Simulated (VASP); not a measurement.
The system is AlP3.

```xyz
4
Lattice="4.3846 0.0000 0.0000 0.0000 4.3846 0.0000 0.0000 0.0000 4.3846" Properties=species:S:1:pos:R:3 pbc="T T T"
Al    0.0000    0.0000    0.0000
P     2.1923    0.0000    0.0000
P     0.0000    2.1923    0.0000
P     0.0000    0.0000    2.1923
```

* Program: VASP 6.6.1
* Task: relaxation of cell and atoms
* Functional: PBE
* Potentials or basis: VASP PAW PBE potentials, release 64 (Al, P)
* Cutoff: 500 eV
* k mesh: 4 × 4 × 4
* Occupations: gaussian, width 0.1 eV
* Spin: no spin polarisation

At the start: pressure 12.5 GPa; volume 21.07 Å³/atom.

Q: Where does the relaxation end?

A: Over 3 steps the energy falls by 137.3 meV/atom and the volume is 25.17 Å³/atom (+19.5 %); space group Pm-3m (No. 221, to 0.1 Å) before and after.

The path:
| step | energy change (eV) | largest force (eV/Å) | pressure (GPa) | volume (Å³) |
| --- | --- | --- | --- | --- |
| 1 | 0.0000 | 0.0000 | 12.53 | 84.29 |
| 2 | -0.5162 | 0.0000 | -2.08 | 106.04 |
| 3 | -0.5492 | 0.0000 | 0.18 | 100.69 |

Final structure:
```cif
data_structure
_symmetry_space_group_name_H-M 'P 1'
_symmetry_Int_Tables_number 1
_cell_length_a 4.6522
_cell_length_b 4.6522
_cell_length_c 4.6522
_cell_angle_alpha 90.000
_cell_angle_beta 90.000
_cell_angle_gamma 90.000
_cell_volume 100.69
loop_
_atom_site_label
_atom_site_type_symbol
_atom_site_fract_x
_atom_site_fract_y
_atom_site_fract_z
_atom_site_occupancy
Al1 Al 0.00000 0.00000 0.00000 1
P1 P 0.50000 0.00000 0.00000 1
P2 P 0.00000 0.50000 0.00000 1
P3 P 0.00000 0.00000 0.50000 1
```

Caveat: the volume moved by over 15 % at a fixed basis, so the end points are rough.

Timing: the PBE cell relaxation behind this (4 atoms in its input) took 16 s on one MPI rank of Intel Xeon 8481C. The command was `mpirun -np 1 vasp_std > vasp.out`. The host was shared, so the time is rough.
